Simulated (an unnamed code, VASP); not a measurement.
## MgS in VASP and in the unnamed code

POSCAR

```
MgS
1.0
    0.0000000000      2.6015177399      2.6015177399
    2.6015177399      0.0000000000      2.6015177399
    2.6015177399      2.6015177399      0.0000000000
Mg S
1 1
Direct
    0.0000000000      0.0000000000      0.0000000000
    0.5000000000      0.5000000000      0.5000000000
```

The input INCAR.step1:

```
SYSTEM = MgS
  ALGO = Normal
  EDIFF = 1E-5
  ENCUT = 520
  GGA = PE
  ISIF = 2
  ISMEAR = 0
  LASPH = .TRUE.
  LREAL = .FALSE.
  LWAVE = .TRUE.
  NBANDS = 11
  NELM = 100
  PREC = Accurate
  SIGMA = 0.01
```

Contents of INCAR.step2:

```
SYSTEM = MgS
  AEXX = 1.0
  AGGAC = 0.0
  ALDAC = 0.0
  ALGO = Normal
  EDIFF = 1E-7
  ENCUT = 520
  GGA = PE
  ISIF = 2
  ISMEAR = 0
  ISTART = 1
  LASPH = .TRUE.
  LCHARG = .TRUE.
  LELF = .TRUE.
  LHFCALC = .TRUE.
  LREAL = .FALSE.
  LVHAR = .TRUE.
  LWAVE = .FALSE.
  NBANDS = 11
  NELM = 100
  PREC = Accurate
  PRECFOCK = Normal
  SIGMA = 0.01
```

The input KPOINTS:

```
k-points
0
G
  6 6 6
  0 0 0
```

Input for the unnamed code:

```yaml
crystal:
  lattice:
    - [0.0, 2.6015177399, 2.6015177399]
    - [2.6015177399, 0.0, 2.6015177399]
    - [2.6015177399, 2.6015177399, 0.0]
  atoms:
    - { symbol: Mg, position: [0.0, 0.0, 0.0] }
    - { symbol: S, position: [0.5, 0.5, 0.5] }
kpoints:
  mp_grid: { grid: [6, 6, 6] }
  band_path:
    path:
      - [0.0, 0.0, 0.0]
      - [0.5, 0.0, 0.5]
      - [0.625, 0.25, 0.625]
      - [0.375, 0.375, 0.75]
      - [0.5, 0.5, 0.5]
      - [0.5, 0.25, 0.75]
      - [0.0, 0.5, 0.5]
    npoints: 1
hamiltonian:
  xc: hf
scf:
  occupations: { method: fixed }
  n_extra_bands: 4
output:
  forces: true
  stress: true
  eigenvalues: true
```

Alike in both runs: task single point; functional HF; k mesh 6 × 6 × 6; no spin polarisation.

```csv
,VASP,unnamed code
version,VASP 6.6.1,unnamed code
potentials or method,"VASP PAW PBE potentials, release 64 (Mg, S)","plane waves, PAW"
plane-wave cutoff (eV),520,420
occupations,"gaussian, width 0.01 eV",fixed
valence electrons in the cell,8,16
```

```tsv
	VASP	unnamed code	unnamed code less VASP
gap on the k mesh at the Fermi level (eV)	10.16	10.33	+0.171
pressure (GPa)	3.5	4.0	+0.44
```

VASP's potentials were made for PBE, not for HF. VASP's potentials hold 8 valence electrons a cell and the unnamed code's 16, so a difference there can come from the potentials and not from the codes. The unnamed code's warnings: stress exchange threshold loose, stress scf threshold loose.

Run times:

- unnamed code: 73 s of wall time on 2 threads (processor not recorded), started by `dft run input.yaml --threads 2 --pin off --max-ram 2211MiB --backend cpu --events-out ev --progress --plain --runs-dir out`.

Each run was timed once on a host shared with other jobs, which can slow it. A time includes anything else that the run computed. The unnamed code was a development build. These times show the scale of the cost.
